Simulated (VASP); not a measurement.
# BeTe (F-43m) in VASP: single point with PBE

Aim: the single point of BeTe with PBE.

Program: VASP 6.6.1. These are calculated values, not measurements. Logs are shortened: lines on timing, memory, paths and dates and some standing lists are left out, and cuts for length are marked.

## Step 1: The cell of the first run

It takes space group F-43m (No. 216, cubic). The conventional cell has a = 5.665 Å, b = 5.665 Å, c = 5.665 Å, α = 90.00°, β = 90.00°, γ = 90.00°. Within 3.2 Å of Be (site symmetry -43m) lie 4 Te at 2.45 Å. Te (site symmetry -43m) has 4 Be at 2.45 Å within 3.2 Å.

## Step 2: Single point, PBE, non-collinear spin, zero start, spin-orbit coupling

Input file INCAR:

```
  PREC = Accurate
  ENCUT = 600
  EDIFF = 1E-6
  ISMEAR = 0
  SIGMA = 0.02
  LREAL = F
  LASPH = T
  NELM = 200
  ALGO = Normal
  ISIF = 2
  LWAVE = F
  LCHARG = F
  MAGMOM = 0 0 0 0 0 0 0 0 0 0 0 0
  LORBIT = 11
  LSORBIT = T
  GGA_COMPAT = F
  LORBMOM = T
  GGA = PE
  NBANDS = 30
```

Input file KPOINTS:

```
Automatic mesh
0
Gamma
  6 4 6
```

Input file POSCAR:

```
BeTe
1.0
    4.0054947847      0.0000000000      0.0000000000
    0.0000000000      5.6646250482      0.0000000000
    0.0000000000      0.0000000000      4.0054947847
Be Te
2 2
Direct
    0.0000000000      0.0000000000      0.0000000000
    0.5000000000      0.5000000000      0.5000000000
    0.5000000000      0.2500000000      0.0000000000
    0.0000000000      0.7500000000      0.5000000000
```

Potentials or basis: VASP PAW PBE potentials, release 64 (Be, Te).

Launch:

```bash
> cat potpaw_PBE.64/Be/POTCAR potpaw_PBE.64/Te/POTCAR > POTCAR
> mpirun -np 1 vasp_ncl > vasp.out
```

OUTCAR:

```text
PREC = Accurate
   ENCUT = 600
   EDIFF = 1E-6
   ISMEAR = 0
   LREAL = F
   LASPH = T
   NELM = 200
   ISIF = 2
   LORBIT = 11
   LSORBIT = T
   GGA = PE

 ion  position               nearest neighbor table
   1  0.000  0.000  0.000-   3 2.45   4 2.45   4 2.45   3 2.45
   2  0.500  0.500  0.500-   3 2.45   4 2.45   3 2.45   4 2.45
   3  0.500  0.250  0.000-   1 2.45   2 2.45   2 2.45   1 2.45
   4  0.000  0.750  0.500-   1 2.45   2 2.45   1 2.45   2 2.45

  LATTYP: Found a simple tetragonal cell.
 ALAT       =     4.0054947847
 C/A-ratio  =     1.4142135623

  Lattice vectors:

 A1 = (  -4.0054947847,   0.0000000000,   0.0000000000)
 A2 = (   0.0000000000,   0.0000000000,   4.0054947847)
 A3 = (   0.0000000000,   5.6646250482,   0.0000000000)

Analysis of symmetry for initial positions (statically):
=====================================================================
 Subroutine PRICEL returns following result:

  LATTYP: Found a face centered cubic cell.
 ALAT       =     5.6646250484
[... 12 lines left out ...]
 Subroutine GETGRP returns: Found  8 space group operations
 (whereof  8 operations were pure point group operations)
 out of a pool of 16 trial point group operations.

The static configuration has the point symmetry D_2d.

Analysis of symmetry for dynamics (positions and initial velocities):
=====================================================================
 Subroutine PRICEL returns following result:

  LATTYP: Found a face centered cubic cell.
 ALAT       =     5.6646250484
[... 12 lines left out ...]
 Subroutine GETGRP returns: Found  8 space group operations
 (whereof  8 operations were pure point group operations)
 out of a pool of 16 trial point group operations.

The dynamic configuration has the point symmetry D_2d.

Analysis of structural, dynamic, and magnetic symmetry:
=====================================================================
 Subroutine PRICEL returns following result:

  LATTYP: Found a face centered cubic cell.
 ALAT       =     5.6646250484
[... 12 lines left out ...]
 Subroutine GETGRP returns: Found  8 space group operations
 (whereof  8 operations were pure point group operations)
 out of a pool of 16 trial point group operations.

The overall configuration has the point symmetry D_2d.

 Subroutine INISYM returns: Found  8 space group operations
 (whereof  8 operations are pure point group operations),
 and found     2 'primitive' translations

----------------------------------------------------------------------------------------

                                     Primitive cell

  volume of cell :      45.4416

  direct lattice vectors                    reciprocal lattice vectors
    -2.002747392  2.832312524  2.002747392    -0.249657047  0.176534191 -0.000000000
    -0.000000000  0.000000000  4.005494785     0.000000000 -0.176534191  0.249657047
     2.002747392  2.832312524  2.002747392     0.249657047  0.176534191  0.000000000

  length of vectors
     4.005494785  4.005494785  4.005494785     0.305766188  0.305766188  0.305766188

  position of ions in fractional coordinates (direct lattice)
     0.000000000  0.000000000  0.000000000
     0.750000000  0.750000000  0.750000000

  ion indices of the primitive-cell ions
   primitive index   ion index
                 1           1
                 2           3

----------------------------------------------------------------------------------------

 KPOINTS: Automatic mesh

Automatic generation of k-mesh.
 Grid dimensions read from file:
 generate k-points for:    6    4    6

 Generating k-lattice:

  Cartesian coordinates                     Fractional coordinates (reciprocal lattice)
     0.041609508  0.000000000  0.000000000     0.166666667  0.000000000  0.000000000
     0.000000000  0.044133548  0.000000000     0.000000000  0.250000000  0.000000000
     0.000000000  0.000000000  0.041609508     0.000000000  0.000000000  0.166666667

  Length of vectors
     0.041609508  0.044133548  0.041609508

  Shift w.r.t. Gamma in fractional coordinates (k-lattice)
     0.000000000  0.000000000  0.000000000
[... 100 lines left out ...]
  free energy    TOTEN  =       -15.41702578 eV

  energy without entropy =      -15.41702578  energy(sigma->0) =      -15.41702578

 E-fermi :   5.3010     XC(G=0):  -8.9864

 val. band max:        5.1929647005   @ k =   0.0000   0.0000   0.0000
 cond. band min:       6.9186390606   @ k =   0.5000   0.0000   0.5000
 fundamental gap:      1.7256743601
 Fermi energy:         5.3010298165

 k-point     1 :       0.0000    0.0000    0.0000
  band No.  band energies     occupation
      1      -7.2735      1.00000
      2      -7.2735      1.00000
      3      -5.4946      1.00000
      4      -5.4946      1.00000
      5      -0.1510      1.00000
      6      -0.1510      1.00000
[... 733 lines left out ...]
     27      10.6275      0.00000
     28      10.6275      0.00000

 [... further k-points ...]

 [bands above 28 left out]

------------------------ aborting loop because EDIFF is reached ----------------------------------------

  FORCE on cell =-STRESS in cart. coord.  units (eV):
  Direction    XX          YY          ZZ          XY          YZ          ZX
  --------------------------------------------------------------------------------------
  -------------------------------------------------------------------------------------
  Total        0.1121214      0.0698759      0.1121214      0.0000000     -0.0000000      0.0000000
  in kB        1.9765846      1.2318398      1.9765846      0.0000000     -0.0000000      0.0000000
  external PRESSURE =       1.7283364 kB  Pullay stress =       0.0000000 kB

 VOLUME and BASIS-vectors are now :
 -----------------------------------------------------------------------------
  energy-cutoff  :      600.00
  volume of cell :       90.88
      direct lattice vectors                 reciprocal lattice vectors
     4.005494785  0.000000000  0.000000000     0.249657047  0.000000000  0.000000000
     0.000000000  5.664625048  0.000000000     0.000000000  0.176534191  0.000000000
     0.000000000  0.000000000  4.005494785     0.000000000  0.000000000  0.249657047

 POSITION                                       TOTAL-FORCE (eV/Angst)
 -----------------------------------------------------------------------------------
      0.00000      0.00000      0.00000        -0.000000     -0.000000      0.000000
      2.00275      2.83231      2.00275        -0.000000     -0.000000     -0.000000
      2.00275      1.41616      0.00000         0.000000      0.000000      0.000000
      0.00000      4.24847      2.00275         0.000000      0.000000     -0.000000
 -----------------------------------------------------------------------------------
    total drift:                                0.000000     -0.000000      0.000000

  FREE ENERGIE OF THE ION-ELECTRON SYSTEM (eV)
  ---------------------------------------------------
  free  energy   TOTEN  =       -15.4170257797 eV

  energy  without entropy=      -15.4170257797  energy(sigma->0) =      -15.41702578

 orbital moment (x)

 # of ion     p       d       tot
 ----------------------------------------
  1         0.000   0.000   0.000
  2         0.000   0.000   0.000
  3         0.000  -0.000   0.000
  4         0.000  -0.000   0.000
 ----------------------------------------
            0.000  -0.000   0.000

 orbital moment (y)

 # of ion     p       d       tot
 ----------------------------------------
  1        -0.000   0.000  -0.000
  2         0.000   0.000   0.000
  3         0.000  -0.000   0.000
  4        -0.000  -0.000  -0.000
 ----------------------------------------
           -0.000  -0.000  -0.000

 orbital moment (z)

 # of ion     p       d       tot
 ----------------------------------------
  1        -0.000   0.000  -0.000
  2         0.000   0.000   0.000
  3         0.000   0.000   0.000
  4         0.000   0.000   0.000
 ----------------------------------------
           -0.000   0.000  -0.000

 Spin-Orbit-Coupling matrix elements

 Ion:    1  E_soc:     -0.0000089
 l=   1
     0.0000000    -0.0000015    -0.0000015
    -0.0000015     0.0000000    -0.0000015
    -0.0000015    -0.0000015     0.0000000
 l=   2
     0.0000000     0.0000000     0.0000000     0.0000000     0.0000000
     0.0000000     0.0000000     0.0000000     0.0000000     0.0000000
     0.0000000     0.0000000     0.0000000     0.0000000     0.0000000
     0.0000000     0.0000000     0.0000000     0.0000000     0.0000000
     0.0000000     0.0000000     0.0000000     0.0000000     0.0000000
 l=   3
     0.0000000     0.0000000     0.0000000     0.0000000     0.0000000     0.0000000     0.0000000
     0.0000000     0.0000000     0.0000000     0.0000000     0.0000000     0.0000000     0.0000000
     0.0000000     0.0000000     0.0000000     0.0000000     0.0000000     0.0000000     0.0000000
     0.0000000     0.0000000     0.0000000     0.0000000     0.0000000     0.0000000     0.0000000
[... 49 lines left out ...]
 l=   2
     0.0000000    -0.0000540     0.0000000    -0.0000173    -0.0001070
    -0.0000540     0.0000000    -0.0001080    -0.0000173     0.0000009
     0.0000000    -0.0001080     0.0000000    -0.0000521     0.0000000
    -0.0000173    -0.0000173    -0.0000521     0.0000000    -0.0000174
    -0.0001070     0.0000009     0.0000000    -0.0000174     0.0000000
 l=   3
     0.0000000     0.0000000     0.0000000     0.0000000     0.0000000     0.0000000     0.0000000
     0.0000000     0.0000000     0.0000000     0.0000000     0.0000000     0.0000000     0.0000000
     0.0000000     0.0000000     0.0000000     0.0000000     0.0000000     0.0000000     0.0000000
     0.0000000     0.0000000     0.0000000     0.0000000     0.0000000     0.0000000     0.0000000
     0.0000000     0.0000000     0.0000000     0.0000000     0.0000000     0.0000000     0.0000000
     0.0000000     0.0000000     0.0000000     0.0000000     0.0000000     0.0000000     0.0000000
     0.0000000     0.0000000     0.0000000     0.0000000     0.0000000     0.0000000     0.0000000

 total charge

# of ion       s       p       d       tot
------------------------------------------
    1        0.371   0.556   0.000   0.927
    2        0.371   0.556   0.000   0.927
    3        1.331   2.132   0.032   3.496
    4        1.331   2.132   0.032   3.496
--------------------------------------------------
tot          3.405   5.377   0.064   8.846

 magnetization (x)

# of ion       s       p       d       tot
------------------------------------------
    1        0.000  -0.000   0.000  -0.000
    2        0.000  -0.000   0.000  -0.000
    3        0.000   0.000   0.000   0.000
    4        0.000  -0.000   0.000  -0.000
--------------------------------------------------
tot          0.000  -0.000   0.000  -0.000

 magnetization (y)

# of ion       s       p       d       tot
------------------------------------------
    1        0.000  -0.000   0.000  -0.000
    2        0.000   0.000   0.000   0.000
    3       -0.000   0.000  -0.000   0.000
    4        0.000   0.000  -0.000   0.000
--------------------------------------------------
tot         -0.000   0.000  -0.000   0.000

 magnetization (z)

# of ion       s       p       d       tot
------------------------------------------
    1        0.000   0.000   0.000   0.000
    2        0.000   0.000   0.000   0.000
    3        0.000  -0.000  -0.000  -0.000
    4        0.000  -0.000  -0.000  -0.000
--------------------------------------------------
tot          0.000   0.000  -0.000   0.000
```

It took 2.4 min on 1 thread of Intel Xeon Platinum 8559C (Emerald Rapids), shared host; peak memory 0.51 GiB.

Results:

| Property | Result |
| --- | --- |
| Free energy | -15.4170 eV |
| Pressure | 0.2 GPa |
| Net moment | 0.00 μB per cell |
| Valence electrons inside the program's atomic spheres | Be 0.93; Te 3.50 |

Moments on the atoms (μB; x, y, z):
```
Be  0.00 0.00 0.00
Be  0.00 0.00 0.00
Te  0.00 0.00 0.00
Te  0.00 0.00 0.00
```
